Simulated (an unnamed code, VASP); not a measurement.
Sn3Te: VASP beside the unnamed code

```
Sn Te
1.0
     4.89680    0.00000    0.00000
     0.00000    4.89680    0.00000
     0.00000    0.00000    4.89680
Sn Te
3 1
Direct
  0.50000 0.50000 0.00000
  0.50000 0.00000 0.50000
  0.00000 0.50000 0.50000
  0.00000 0.00000 0.00000
```

Alike in both runs: functional PBE; k mesh 5 × 5 × 5; occupations methfessel-paxton of order 1, width 0.1 eV; no spin polarisation.

The unnamed code relaxed the structure, and its values are those at the end. VASP's run is a single point on that final structure, the one shown.

|  | VASP | unnamed code |
| --- | --- | --- |
| version | VASP 6.6.1 | unnamed code |
| potentials or method | VASP PAW PBE potentials, release 64 (Sn_d, Te), cutoff 500 eV | plane waves, PAW |
| valence electrons in the cell | 48 | 58 |

```tsv
	VASP	unnamed code	unnamed code less VASP
gap on the k mesh at the Fermi level (eV)	none	none	-
pressure (GPa)	-0.1	0.0	+0.05
```

A gap of «none» marks a metal or a gap that the smearing closes. VASP's potentials hold 48 valence electrons a cell and the unnamed code's 58, so a difference there can come from the potentials and not from the codes.

Spin-orbit coupling is off throughout.
